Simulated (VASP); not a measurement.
# ZnSe (R3m) in VASP: further runs

ZnSe is run at these levels: PBEsol; tasks: single point, relaxation of the atoms.

Program: VASP 6.6.1. These are calculated values, not measurements. Logs are shortened: lines on timing, memory, paths and dates and some standing lists are left out, and cuts for length are marked.

### 1 The cell of the first run

It takes space group R3m (No. 160, trigonal). Conventional cell: a = 3.965 Å, b = 3.965 Å, c = 9.952 Å, α = 90.00°, β = 90.00°, γ = 120.00°. Within 3.2 Å of Zn (site symmetry 3m) lie 4 Se at 2.44 to 2.46 Å. Within 3.2 Å of Se (site symmetry 3m) lie 4 Zn at 2.44 to 2.46 Å.

### 2 Single point, PBEsol (strained cell)

The input, INCAR:

```
PREC     = Accurate       # precision mode
ENCUT    = 500            # plane-wave cutoff, eV
EDIFF    = 1E-6           # SCF threshold, eV
ISMEAR   = 0              # smearing method
SIGMA    = 0.02           # smearing width, eV
LREAL    = False          # projectors in reciprocal space
LASPH    = True           # aspherical terms in the spheres
NELM     = 120            # most SCF steps
ALGO     = Normal         # electronic algorithm
ISIF     = 2              # what is computed and relaxed
LWAVE    = False          # write WAVECAR
LCHARG   = False          # write CHGCAR
GGA      = PS             # functional
NBANDS   = 16             # bands
GGA_COMPAT= False
```

The input, KPOINTS:

```
Automatic mesh
0
Gamma
  9 9 9
```

The input, POSCAR:

```
ZnSe
1.0
    0.0464535002      2.8498094592      2.8498094592
    2.8498094592      0.0464535002      2.8498094592
    2.8498094592      2.8498094592      0.0464535002
Zn Se
1 1
Direct
    0.0013802953      0.0013802953      0.0013802953
    0.2486197047      0.2486197047      0.2486197047
```

Potentials or basis: VASP PAW PBE potentials, release 64 (Zn, Se).

Run with:

```sh
$ cat potpaw_PBE.64/Zn/POTCAR potpaw_PBE.64/Se/POTCAR > POTCAR
$ mpirun -np 1 vasp_std > vasp.out
```

OUTCAR:

```text
PREC = Accurate
   ENCUT = 500
   EDIFF = 1E-6
   ISMEAR = 0
   LREAL = False
   LASPH = True
   NELM = 120
   ISIF = 2
   GGA = PS

 ion  position               nearest neighbor table
   1  0.001  0.001  0.001-   2 2.44   2 2.44   2 2.44   2 2.46
   2  0.249  0.249  0.249-   1 2.44   1 2.44   1 2.44   1 2.46

  LATTYP: Found a trigonal (rhomboedric) cell.
 ALAT       =     4.0305068956
 COS(alpha) =     0.5162319800

  Lattice vectors:

 A1 = (   0.0464535002,   2.8498094592,   2.8498094592)
 A2 = (   2.8498094592,   0.0464535002,   2.8498094592)
 A3 = (   2.8498094592,   2.8498094592,   0.0464535002)

Analysis of symmetry for initial positions (statically):
=====================================================================
 Subroutine PRICEL returns:
 Original cell was already a primitive cell.

 Routine SETGRP: Setting up the symmetry group for a
 trigonal (rhombohedral) supercell.

 Subroutine GETGRP returns: Found  6 space group operations
 (whereof  6 operations were pure point group operations)
 out of a pool of 12 trial point group operations.

The static configuration has the point symmetry C_3v.

Analysis of symmetry for dynamics (positions and initial velocities):
=====================================================================
 Subroutine PRICEL returns:
 Original cell was already a primitive cell.

 Routine SETGRP: Setting up the symmetry group for a
 trigonal (rhombohedral) supercell.

 Subroutine GETGRP returns: Found  6 space group operations
 (whereof  6 operations were pure point group operations)
 out of a pool of 12 trial point group operations.

The dynamic configuration has the point symmetry C_3v.

 Subroutine INISYM returns: Found  6 space group operations
 (whereof  6 operations are pure point group operations),
 and found     1 'primitive' translations

----------------------------------------------------------------------------------------

                                     Primitive cell

  volume of cell :      45.1573

  direct lattice vectors                    reciprocal lattice vectors
     0.046453500  2.849809459  2.849809459    -0.179799570  0.176915744  0.176915744
     2.849809459  0.046453500  2.849809459     0.176915744 -0.179799570  0.176915744
     2.849809459  2.849809459  0.046453500     0.176915744  0.176915744 -0.179799570

  length of vectors
     4.030506896  4.030506896  4.030506896     0.308101032  0.308101032  0.308101032

  position of ions in fractional coordinates (direct lattice)
     0.001380295  0.001380295  0.001380295
     0.248619705  0.248619705  0.248619705

  ion indices of the primitive-cell ions
   primitive index   ion index
                 1           1
                 2           2

----------------------------------------------------------------------------------------

 KPOINTS: Automatic mesh

Automatic generation of k-mesh.
 Grid dimensions read from file:
 generate k-points for:    9    9    9

 Generating k-lattice:

  Cartesian coordinates                     Fractional coordinates (reciprocal lattice)
    -0.019977730  0.019657305  0.019657305     0.111111111  0.000000000  0.000000000
     0.019657305 -0.019977730  0.019657305     0.000000000  0.111111111  0.000000000
     0.019657305  0.019657305 -0.019977730     0.000000000  0.000000000  0.111111111

  Length of vectors
     0.034233448  0.034233448  0.034233448

  Shift w.r.t. Gamma in fractional coordinates (k-lattice)
     0.000000000  0.000000000  0.000000000

 Subroutine IBZKPT returns following result:
 ===========================================

 Found     85 irreducible k-points:

 Following reciprocal coordinates:
            Coordinates               Weight
  0.000000  0.000000  0.000000      1.000000
  0.111111  0.000000  0.000000      6.000000
  0.222222  0.000000  0.000000      6.000000
  0.333333  0.000000 -0.000000      6.000000
  0.444444  0.000000  0.000000      6.000000
  0.111111  0.111111 -0.000000      6.000000
[... 16 lines left out ...]
 -0.333333  0.333333  0.000000      6.000000
  0.444444  0.444444 -0.000000      6.000000
 [... further k-points ...]
   k-points           NKPTS =     85   k-points in BZ     NKDIM =     85   number of bands    NBANDS=     16
   number of dos      NEDOS =    301   number of ions     NIONS =      2
   total plane-waves  NPLWV =  27000
   dimension x,y,z NGX =    30 NGY =   30 NGZ =   30
   dimension x,y,z NGXF=    60 NGYF=   60 NGZF=   60
   ions per type =               1   1
   NGX,Y,Z   is equivalent  to a cutoff of  12.37, 12.37, 12.37 a.u.
   NGXF,Y,Z  is equivalent  to a cutoff of  24.75, 24.75, 24.75 a.u.
 SYSTEM =  unknown system
   PREC   = accura    normal or accurate (medium, high low for compatibility)
   ISTART =      0    job   : 0-new  1-cont  2-samecut
   ICHARG =      2    charge: 1-file 2-atom 10-const
   ISPIN  =      1    spin polarized calculation?
   LNONCOLLINEAR =      F non collinear calculations
   LSORBIT =      F    spin-orbit coupling
   LASPH  =      T    aspherical Exc in radial PAW
   ENCUT  =  500.0 eV  36.75 Ry    6.06 a.u.   7.35  7.35  7.35*2*pi/ulx,y,z
   NELM   =    120;   NELMIN=  2; NELMDL= -5     # of ELM steps
   EDIFF  = 0.1E-05   stopping-criterion for ELM
   LREAL  =      F    real-space projection
   EDIFFG = 0.1E-04   stopping-criterion for IOM
   NSW    =      0    number of steps for IOM
   IBRION =     -1    ionic relax: 0-MD 1-quasi-New 2-CG
   NFREE  =      0    steps in history (QN), initial steepest desc. (CG)
   ISIF   =      2    stress and relaxation
   ISYM   =      2    0-nonsym 1-usesym 2-fastsym
   POTIM  = 0.5000    time-step for ionic-motion
   TEBEG  =    0.0;   TEEND  =   0.0 temperature during run
   PSTRESS=    0.0 pullay stress
   NELECT =      18.0000    total number of electrons
   NUPDOWN=      -1.0000    fix difference up-down
   EMIN   =  10.00;   EMAX   =-10.00  energy-range for DOS
   EFERMI =   0.00;   METHOD = LEGACY
   ISMEAR =     0;   SIGMA  =   0.02  broadening in eV -4-tet -1-fermi 0-gaus
   EFERMI_NEDOS =   21; number of points for ismear=-14 and -15
   IALGO  =     38    algorithm
   IMIX   =      4    mixing-type and parameters
     AMIX     =   0.40;   BMIX     =  1.00
     AMIX_MAG =   1.60;   BMIX_MAG =  1.00
  volume/ion in A,a.u.               =      22.58       152.37
  Fermi-wavevector in a.u.,A,eV,Ry     =   1.204823  2.276785 19.750186  1.451598
  Thomas-Fermi vector in A             =   2.340537
   LORBIT       =      0    0 simple, 1 ext, 2 COOP (PROOUT), +10 PAW based schemes
   GGA     = PS    functional components
   LHFCALC =     F    Hartree Fock is set to
   AEXX    =    0.0000 exact exchange contribution
   IVDW    =     0    specifies the selected vdW correction
   LEPSILON=     F    determine dielectric tensor
   LRPA    =     F    only Hartree local field effects (RPA)
 non-spin polarized calculation
 Gauss-broadening in eV      SIGMA  =   0.02
  energy-cutoff  :      500.00
  volume of cell :       45.16
 maximum number of plane-waves:      1171
 NGX is ok and might be reduce to    30
   NGX = 15   NGY = 15   NGZ = 15

 number of electron      17.9999996 magnetization

 Free energy of the ion-electron system (eV)
  ---------------------------------------------------
  ext. energy  EPLUGINS =         0.00000000
  ---------------------------------------------------
  free energy    TOTEN  =        -6.76887663 eV

  energy without entropy =       -6.76887663  energy(sigma->0) =       -6.76887663

 E-fermi :   1.6915     XC(G=0):  -9.5628

 val. band max:        1.6057116676   @ k =   0.0000   0.0000   0.0000
 cond. band min:       2.7479864827   @ k =   0.0000   0.0000   0.0000
 fundamental gap:      1.1422748150
 Fermi energy:         1.6915248232

 k-point     1 :       0.0000    0.0000    0.0000
  band No.  band energies     occupation
      1     -11.7805      2.00000
      2      -5.0368      2.00000
      3      -5.0249      2.00000
      4      -5.0249      2.00000
      5      -4.6509      2.00000
      6      -4.6509      2.00000
[... 8 lines left out ...]
     15      13.0030      0.00000
     16      13.0030      0.00000

 k-point     2 :       0.1111    0.0000    0.0000
  band No.  band energies     occupation
      1     -11.6971      2.00000
      2      -5.0271      2.00000
      3      -5.0177      2.00000
      4      -5.0123      2.00000
      5      -4.6527      2.00000
      6      -4.6518      2.00000
[... 8 lines left out ...]
     15      12.2348      0.00000
     16      12.3021      0.00000

 k-point     3 :       0.2222    0.0000    0.0000
  band No.  band energies     occupation
      1     -11.4726      2.00000
      2      -4.9968      2.00000
      3      -4.9830      2.00000
      4      -4.9828      2.00000
      5      -4.6537      2.00000
      6      -4.6506      2.00000
[... 8 lines left out ...]
     15      11.9587      0.00000
     16      12.2163      0.00000

 k-point     4 :       0.3333    0.0000   -0.0000
  band No.  band energies     occupation
      1     -11.1894      2.00000
      2      -4.9591      2.00000
      3      -4.9557      2.00000
      4      -4.8630      2.00000
      5      -4.6469      2.00000
      6      -4.6411      2.00000
[... 8 lines left out ...]
     15      12.3765      0.00000
     16      12.7282      0.00000
[... 324 lines left out ...]
 k-point    22 :      -0.4444    0.3333   -0.0000
  band No.  band energies     occupation
      1     -10.7278      2.00000
      2      -4.9552      2.00000
      3      -4.8141      2.00000
      4      -4.7464      2.00000
      5      -4.6237      2.00000
      6      -4.4198      2.00000
[... 8 lines left out ...]
     15      14.1118      0.00000
     16      16.2329      0.00000

 k-point    23 :      -0.3333    0.3333    0.0000
  band No.  band energies     occupation
      1     -10.7505      2.00000
      2      -4.9370      2.00000
      3      -4.8436      2.00000
      4      -4.6933      2.00000
      5      -4.6447      2.00000
      6      -4.4095      2.00000
[... 8 lines left out ...]
     15      12.5912      0.00000
     16      17.0392      0.00000

 k-point    24 :       0.4444    0.4444   -0.0000
  band No.  band energies     occupation
      1     -10.7319      2.00000
      2      -5.0135      2.00000
      3      -4.7835      2.00000
      4      -4.7773      2.00000
      5      -4.6023      2.00000
      6      -4.5155      2.00000
[... 8 lines left out ...]
     15      15.3388      0.00000
     16      16.2261      0.00000

 [... further k-points ...]

------------------------ aborting loop because EDIFF is reached ----------------------------------------

  FORCE on cell =-STRESS in cart. coord.  units (eV):
  Direction    XX          YY          ZZ          XY          YZ          ZX
  --------------------------------------------------------------------------------------
  -------------------------------------------------------------------------------------
  Total       -0.1149436     -0.1149436     -0.1149436     -0.1842559     -0.1842559     -0.1842559
  in kB       -4.0781941     -4.0781941     -4.0781941     -6.5373894     -6.5373894     -6.5373894
  external PRESSURE =      -4.0781941 kB  Pullay stress =       0.0000000 kB

 VOLUME and BASIS-vectors are now :
 -----------------------------------------------------------------------------
  energy-cutoff  :      500.00
  volume of cell :       45.16
      direct lattice vectors                 reciprocal lattice vectors
     0.046453500  2.849809459  2.849809459    -0.179799570  0.176915744  0.176915744
     2.849809459  0.046453500  2.849809459     0.176915744 -0.179799570  0.176915744
     2.849809459  2.849809459  0.046453500     0.176915744  0.176915744 -0.179799570

 POSITION                                       TOTAL-FORCE (eV/Angst)
 -----------------------------------------------------------------------------------
      0.00793      0.00793      0.00793        -0.001091     -0.001091     -0.001091
      1.42859      1.42859      1.42859         0.001091      0.001091      0.001091
 -----------------------------------------------------------------------------------
    total drift:                               -0.000693     -0.000693     -0.000693

  FREE ENERGIE OF THE ION-ELECTRON SYSTEM (eV)
  ---------------------------------------------------
  free  energy   TOTEN  =        -6.7688766318 eV

  energy  without entropy=       -6.7688766318  energy(sigma->0) =       -6.76887663
```

Wall time 63 s (1 thread of Oxide Virtual Turin-like, shared host); peak memory 0.18 GiB.

Results:

```
Free energy            : -6.7689 eV
Pressure               : -0.4 GPa
Band gap on the k mesh : 1.14 eV
```

Stress tensor (GPa, compression positive):
```
-0.41 -0.65 -0.65
-0.65 -0.41 -0.65
-0.65 -0.65 -0.41
```

Caveat: the cell differs from its parent crystal (strained cell); the PAW data sets were made with another functional, which shifts forces and pressure a little.

(Continued in part 2 of 2.)
